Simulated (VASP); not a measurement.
Wanted: the native input for a VASP 6.6.1 run.

| Quantity | Value |
| --- | --- |
| Task | single point |
| Functional | PBE |
| Potentials or basis | VASP PAW PBE potentials, release 64 (Mg, Ge_d, N) |
| Cutoff | 600 eV |
| k mesh | 4 × 4 × 5 |
| Occupations | gaussian, width 0.2 eV |
| Spin | no spin polarisation |
| Dipole correction | no |
| Further INCAR settings | ALGO = Normal; EDIFF = 1e-06; NBANDS = 26 |

The structure of Mg2GeN3 lies in POSCAR:

```
Mg2GeN3
1.0
    2.3915158893     -4.9839069713      0.0191155537
    2.3915158893      4.9839069713      0.0191155537
   -0.0355114481      0.0000000000      3.0306421673
Mg Ge N
2 1 3
Direct
    0.6610038891      0.3389961109      0.0000000000
    0.3389961109      0.6610038891      0.0000000000
    0.0000000000      0.0000000000      0.0000000000
    0.0000000000      0.5000000000      0.5000000000
    0.5000000000      0.0000000000      0.5000000000
    0.5000000000      0.5000000000      0.5000000000
```

The cell was generated, and may not be a known phase.

The input as run:

INCAR

```
SYSTEM = Mg2GeN3
PREC = Accurate ; ENCUT = 600
EDIFF = 1E-6 ; ISMEAR = 0
SIGMA = 0.2 ; LREAL = .False.
LASPH = .True. ; NELM = 120
ALGO = Normal ; ISIF = 2
LWAVE = .False. ; LCHARG = .True.
GGA = PE ; LELF = .True.
LVHAR = .True. ; NBANDS = 26
GGA_COMPAT = .False.
```

KPOINTS

```
Automatic mesh
0
Gamma
  4 4 5
  0 0 0
```

Potentials or basis: VASP PAW PBE potentials, release 64 (Mg, Ge_d, N).

Run with:

```bash
$ cat potpaw_PBE.64/Mg/POTCAR potpaw_PBE.64/Ge_d/POTCAR potpaw_PBE.64/N/POTCAR > POTCAR
$ mpirun -np 1 vasp_std > vasp.out
```

It gave:

- Pressure: -0.1 GPa
- Largest force: 0.009 eV/Å
- Band gap on the k mesh: zero (an odd number of electrons rules out a gap without spin polarisation)

Caveat: the k points lie up to 0.41 Å⁻¹ apart, too coarse for converged energies and pressures of a metal; an odd number of electrons without spin polarisation forces a metal; a magnetic or distorted state may lie lower.

It took 39 s on 1 thread of Intel Xeon 8481C (shared host), peak memory 0.26 GiB.
